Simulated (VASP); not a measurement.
# Au (Fm-3m) in VASP: single point with PBEsol

Aim: the single point of Au with PBEsol.

All numbers are computed with VASP 6.6.1; they aren't measurements. Logs are shortened: lines on timing, memory, paths and dates and some standing lists are left out, and cuts for length are marked.

**1. The cell of the first run**

Symmetry: Fm-3m, No. 225, cubic system. The conventional cell has a = 4.084 Å, b = 4.084 Å, c = 4.084 Å, α = 90.00°, β = 90.00°, γ = 90.00°. Within 3.8 Å of Au (site symmetry m-3m) lie 12 Au at 2.89 Å.

**2. Single point, PBEsol**

Contents of INCAR:

```
SYSTEM = Au
ALGO = Normal ; EDIFF = 1E-6
ENCUT = 500 ; GGA = PS
GGA_COMPAT = .False. ; ISIF = 2
ISMEAR = 0 ; LASPH = .True.
LCHARG = .False. ; LREAL = .False.
LWAVE = .False. ; NBANDS = 12
NELM = 120 ; PREC = Accurate
SIGMA = 0.1
```

Contents of KPOINTS:

```
k-points
0
Gamma
  18 18 18
  0 0 0
```

Contents of POSCAR:

```
Au
1.0
    0.0000000000      2.0418799206      2.0418799206
    2.0418799206      0.0000000000      2.0418799206
    2.0418799206      2.0418799206      0.0000000000
Au
1
Direct
    0.0000000000      0.0000000000      0.0000000000
```

Potentials or basis: VASP PAW PBE potentials, release 64 (Au).

Launch:

```
$ cat potpaw_PBE.64/Au/POTCAR > POTCAR
$ mpirun -np 1 vasp_std > vasp.out
```

OUTCAR:

```text
SYSTEM = Au
   EDIFF = 1E-6
   ENCUT = 500
   GGA = PS
   ISIF = 2
   ISMEAR = 0
   LASPH = .True.
   LREAL = .False.
   NELM = 120
   PREC = Accurate

 ion  position               nearest neighbor table
   1  0.000  0.000  0.000-

  LATTYP: Found a face centered cubic cell.
 ALAT       =     4.0837598412

  Lattice vectors:

 A1 = (   0.0000000000,   2.0418799206,   2.0418799206)
 A2 = (   2.0418799206,   0.0000000000,   2.0418799206)
 A3 = (   2.0418799206,   2.0418799206,   0.0000000000)

Analysis of symmetry for initial positions (statically):
=====================================================================
 Subroutine PRICEL returns:
 Original cell was already a primitive cell.

 Routine SETGRP: Setting up the symmetry group for a
 face centered cubic supercell.

 Subroutine GETGRP returns: Found 48 space group operations
 (whereof 48 operations were pure point group operations)
 out of a pool of 48 trial point group operations.

The static configuration has the point symmetry O_h .

Analysis of symmetry for dynamics (positions and initial velocities):
=====================================================================
 Subroutine PRICEL returns:
 Original cell was already a primitive cell.

 Routine SETGRP: Setting up the symmetry group for a
 face centered cubic supercell.

 Subroutine GETGRP returns: Found 48 space group operations
 (whereof 48 operations were pure point group operations)
 out of a pool of 48 trial point group operations.

The dynamic configuration has the point symmetry O_h .

 Subroutine INISYM returns: Found 48 space group operations
 (whereof 48 operations are pure point group operations),
 and found     1 'primitive' translations

----------------------------------------------------------------------------------------

                                     Primitive cell

  volume of cell :      17.0263

  direct lattice vectors                    reciprocal lattice vectors
     0.000000000  2.041879921  2.041879921    -0.244872382  0.244872382  0.244872382
     2.041879921  0.000000000  2.041879921     0.244872382 -0.244872382  0.244872382
     2.041879921  2.041879921  0.000000000     0.244872382  0.244872382 -0.244872382

  length of vectors
     2.887654276  2.887654276  2.887654276     0.424131407  0.424131407  0.424131407

  position of ions in fractional coordinates (direct lattice)
     0.000000000  0.000000000  0.000000000

  ion indices of the primitive-cell ions
   primitive index   ion index
                 1           1

----------------------------------------------------------------------------------------

 KPOINTS: k-points

Automatic generation of k-mesh.
 Grid dimensions read from file:
 generate k-points for:   18   18   18

 Generating k-lattice:

  Cartesian coordinates                     Fractional coordinates (reciprocal lattice)
    -0.013604021  0.013604021  0.013604021     0.055555556  0.000000000  0.000000000
     0.013604021 -0.013604021  0.013604021     0.000000000  0.055555556  0.000000000
     0.013604021  0.013604021 -0.013604021     0.000000000  0.000000000  0.055555556

  Length of vectors
     0.023562856  0.023562856  0.023562856

  Shift w.r.t. Gamma in fractional coordinates (k-lattice)
     0.000000000  0.000000000  0.000000000

 Subroutine IBZKPT returns following result:
 ===========================================

 Found    195 irreducible k-points:

 Following reciprocal coordinates:
            Coordinates               Weight
  0.000000  0.000000  0.000000      1.000000
  0.055556  0.000000  0.000000      8.000000
  0.111111  0.000000  0.000000      8.000000
  0.166667  0.000000  0.000000      8.000000
  0.222222  0.000000  0.000000      8.000000
  0.277778  0.000000  0.000000      8.000000
[... 16 lines left out ...]
 -0.277778  0.055556  0.000000     24.000000
 -0.222222  0.055556  0.000000     24.000000
 [... further k-points ...]
   k-points           NKPTS =    195   k-points in BZ     NKDIM =    195   number of bands    NBANDS=     12
   number of dos      NEDOS =    301   number of ions     NIONS =      1
   total plane-waves  NPLWV =  13824
   dimension x,y,z NGX =    24 NGY =   24 NGZ =   24
   dimension x,y,z NGXF=    48 NGYF=   48 NGZF=   48
   ions per type =               1
   NGX,Y,Z   is equivalent  to a cutoff of  13.82, 13.82, 13.82 a.u.
   NGXF,Y,Z  is equivalent  to a cutoff of  27.63, 27.63, 27.63 a.u.
 SYSTEM =  Au
   PREC   = accura    normal or accurate (medium, high low for compatibility)
   ISTART =      0    job   : 0-new  1-cont  2-samecut
   ICHARG =      2    charge: 1-file 2-atom 10-const
   ISPIN  =      1    spin polarized calculation?
   LNONCOLLINEAR =      F non collinear calculations
   LSORBIT =      F    spin-orbit coupling
   LASPH  =      T    aspherical Exc in radial PAW
   ENCUT  =  500.0 eV  36.75 Ry    6.06 a.u.   5.26  5.26  5.26*2*pi/ulx,y,z
   NELM   =    120;   NELMIN=  2; NELMDL= -5     # of ELM steps
   EDIFF  = 0.1E-05   stopping-criterion for ELM
   LREAL  =      F    real-space projection
   EDIFFG = 0.1E-04   stopping-criterion for IOM
   NSW    =      0    number of steps for IOM
   IBRION =     -1    ionic relax: 0-MD 1-quasi-New 2-CG
   NFREE  =      0    steps in history (QN), initial steepest desc. (CG)
   ISIF   =      2    stress and relaxation
   ISYM   =      2    0-nonsym 1-usesym 2-fastsym
   POTIM  = 0.5000    time-step for ionic-motion
   TEBEG  =    0.0;   TEEND  =   0.0 temperature during run
   PSTRESS=    0.0 pullay stress
   NELECT =      11.0000    total number of electrons
   NUPDOWN=      -1.0000    fix difference up-down
   EMIN   =  10.00;   EMAX   =-10.00  energy-range for DOS
   EFERMI =   0.00;   METHOD = LEGACY
   ISMEAR =     0;   SIGMA  =   0.10  broadening in eV -4-tet -1-fermi 0-gaus
   EFERMI_NEDOS =   21; number of points for ismear=-14 and -15
   IALGO  =     38    algorithm
   IMIX   =      4    mixing-type and parameters
     AMIX     =   0.40;   BMIX     =  1.00
     AMIX_MAG =   1.60;   BMIX_MAG =  1.00
  volume/ion in A,a.u.               =      17.03       114.90
  Fermi-wavevector in a.u.,A,eV,Ry     =   1.415247  2.674429 27.251430  2.002924
  Thomas-Fermi vector in A             =   2.536705
   LORBIT       =      0    0 simple, 1 ext, 2 COOP (PROOUT), +10 PAW based schemes
   GGA     = PS    functional components
   LHFCALC =     F    Hartree Fock is set to
   AEXX    =    0.0000 exact exchange contribution
   IVDW    =     0    specifies the selected vdW correction
   LEPSILON=     F    determine dielectric tensor
   LRPA    =     F    only Hartree local field effects (RPA)
 non-spin polarized calculation
 Gauss-broadening in eV      SIGMA  =   0.10
  energy-cutoff  :      500.00
  volume of cell :       17.03
 maximum number of plane-waves:       444
 NGX is ok and might be reduce to    24

 number of electron      11.0000000 magnetization

 Free energy of the ion-electron system (eV)
  ---------------------------------------------------
  ext. energy  EPLUGINS =         0.00000000
  ---------------------------------------------------
  free energy    TOTEN  =        -3.92509126 eV

  energy without entropy =       -3.92366983  energy(sigma->0) =       -3.92438054

 E-fermi :   9.2632     XC(G=0): -12.8898

 val. band max:        9.2610226665   @ k =   0.5000   0.1667   0.0556
 cond. band min:       9.2680708789   @ k =   0.5000   0.2778   0.1111
 fundamental gap:      0.0070482124
 Fermi energy:         9.2632197585

 k-point     1 :       0.0000    0.0000    0.0000
  band No.  band energies     occupation
      1      -0.6371      2.00000
      2       4.6112      2.00000
      3       4.6112      2.00000
      4       4.6112      2.00000
      5       6.1438      2.00000
      6       6.1438      2.00000
      7      23.7920      0.00000
      8      27.7917      0.00000
      9      27.7917      0.00000
     10      27.7917      0.00000
     11      32.6608      0.00000
     12      37.3350      0.00000

 k-point     2 :       0.0556    0.0000    0.0000
  band No.  band energies     occupation
      1      -0.5290      2.00000
      2       4.5750      2.00000
      3       4.6489      2.00000
      4       4.6489      2.00000
      5       6.1263      2.00000
      6       6.1263      2.00000
      7      23.9214      0.00000
      8      27.0739      0.00000
      9      27.9210      0.00000
     10      27.9210      0.00000
     11      33.2783      0.00000
     12      35.9891      0.00000

 k-point     3 :       0.1111    0.0000    0.0000
  band No.  band energies     occupation
      1      -0.2133      2.00000
      2       4.4829      2.00000
      3       4.7472      2.00000
      4       4.7472      2.00000
      5       6.0907      2.00000
      6       6.0907      2.00000
      7      24.2152      0.00000
      8      25.5940      0.00000
      9      28.2865      0.00000
     10      28.2865      0.00000
     11      33.0563      0.00000
     12      35.3543      0.00000

 k-point     4 :       0.1667    0.0000    0.0000
  band No.  band energies     occupation
      1       0.2793      2.00000
      2       4.3864      2.00000
      3       4.8575      2.00000
      4       4.8575      2.00000
      5       6.0898      2.00000
      6       6.0898      2.00000
      7      23.4746      0.00000
      8      24.8955      0.00000
      9      28.8035      0.00000
     10      28.8035      0.00000
     11      31.6439      0.00000
     12      33.8688      0.00000

 k-point     5 :       0.2222    0.0000    0.0000
  band No.  band energies     occupation
      1       0.8764      2.00000
      2       4.3821      2.00000
      3       4.9054      2.00000
      4       4.9054      2.00000
      5       6.1993      2.00000
      6       6.1993      2.00000
      7      21.5002      0.00000
      8      24.9744      0.00000
      9      29.2250      0.00000
     10      29.2250      0.00000
     11      30.9541      0.00000
     12      32.6289      0.00000
[... 228 lines left out ...]
      1       2.0223      2.00000
      2       4.6043      2.00000
      3       4.6901      2.00000
      4       6.2776      2.00000
      5       7.0095      2.00000
      6       7.7978      2.00000
      7      14.4168      0.00000
      8      23.5927      0.00000
      9      26.0183      0.00000
     10      27.2983      0.00000
     11      33.2587      0.00000
     12      33.9177      0.00000

 k-point    22 :      -0.3333    0.0556    0.0000
  band No.  band energies     occupation
      1       1.9391      2.00000
      2       4.6987      2.00000
      3       4.7781      2.00000
      4       5.4132      2.00000
      5       6.6794      2.00000
      6       7.2646      2.00000
      7      16.4673      0.00000
      8      23.9939      0.00000
      9      26.5202      0.00000
     10      28.4368      0.00000
     11      32.0973      0.00000
     12      33.2403      0.00000

 k-point    23 :      -0.2778    0.0556    0.0000
  band No.  band energies     occupation
      1       1.6712      2.00000
      2       4.6362      2.00000
      3       4.8650      2.00000
      4       4.8832      2.00000
      5       6.3295      2.00000
      6       6.8624      2.00000
      7      18.6568      0.00000
      8      24.4869      0.00000
      9      27.2035      0.00000
     10      29.8261      0.00000
     11      30.8619      0.00000
     12      32.3570      0.00000

 k-point    24 :      -0.2222    0.0556    0.0000
  band No.  band energies     occupation
      1       1.1668      2.00000
      2       4.3334      2.00000
      3       4.9179      2.00000
      4       4.9570      2.00000
      5       6.0457      2.00000
      6       6.5303      2.00000
      7      20.8464      0.00000
      8      24.8795      0.00000
      9      27.8101      0.00000
     10      30.0828      0.00000
     11      30.6903      0.00000
     12      32.1310      0.00000

 [... further k-points ...]

------------------------ aborting loop because EDIFF is reached ----------------------------------------

  FORCE on cell =-STRESS in cart. coord.  units (eV):
  Direction    XX          YY          ZZ          XY          YZ          ZX
  --------------------------------------------------------------------------------------
  -------------------------------------------------------------------------------------
  Total       -0.0310022     -0.0310022     -0.0310022     -0.0000000     -0.0000000      0.0000000
  in kB       -2.9173068     -2.9173068     -2.9173068     -0.0000000     -0.0000000      0.0000000
  external PRESSURE =      -2.9173068 kB  Pullay stress =       0.0000000 kB

 VOLUME and BASIS-vectors are now :
 -----------------------------------------------------------------------------
  energy-cutoff  :      500.00
  volume of cell :       17.03
      direct lattice vectors                 reciprocal lattice vectors
     0.000000000  2.041879921  2.041879921    -0.244872382  0.244872382  0.244872382
     2.041879921  0.000000000  2.041879921     0.244872382 -0.244872382  0.244872382
     2.041879921  2.041879921  0.000000000     0.244872382  0.244872382 -0.244872382

 POSITION                                       TOTAL-FORCE (eV/Angst)
 -----------------------------------------------------------------------------------
      0.00000      0.00000      0.00000         0.000000      0.000000      0.000000
 -----------------------------------------------------------------------------------
    total drift:                               -0.000000      0.000000      0.000000

  FREE ENERGIE OF THE ION-ELECTRON SYSTEM (eV)
  ---------------------------------------------------
  free  energy   TOTEN  =        -3.9250912565 eV

  energy  without entropy=       -3.9236698295  energy(sigma->0) =       -3.92438054
```

Run time: 30 s. Hardware: 1 thread of Intel Xeon (Emerald Rapids), shared host; peak memory 0.17 GiB.

Results:

| Property | Result |
| --- | --- |
| Free energy | -3.9251 eV |
| Pressure | -0.3 GPa |
| Band gap on the k mesh | zero (an odd number of electrons rules out a gap without spin polarisation) |

Levels at points of the mesh, in eV from the Fermi level:
```csv
k point,band 3,band 4,band 5,band 6,band 7,band 8,band 9,band 10
"(0.00, 0.00, 0.00)",-4.65,-4.65,-3.12,-3.12,14.53,18.53,18.53,18.53
"(0.50, 0.00, 0.00)",-4.69,-1.91,-1.91,-1.00,3.09,13.97,17.13,17.13
"(0.50, 0.50, 0.00)",-1.96,-1.59,-1.59,0.98,5.78,9.99,9.99,17.20
```

Caveat: the PAW data sets were made with another functional, which shifts forces and pressure a little; spin-orbit coupling is left out, which moves the levels of the heavy elements.
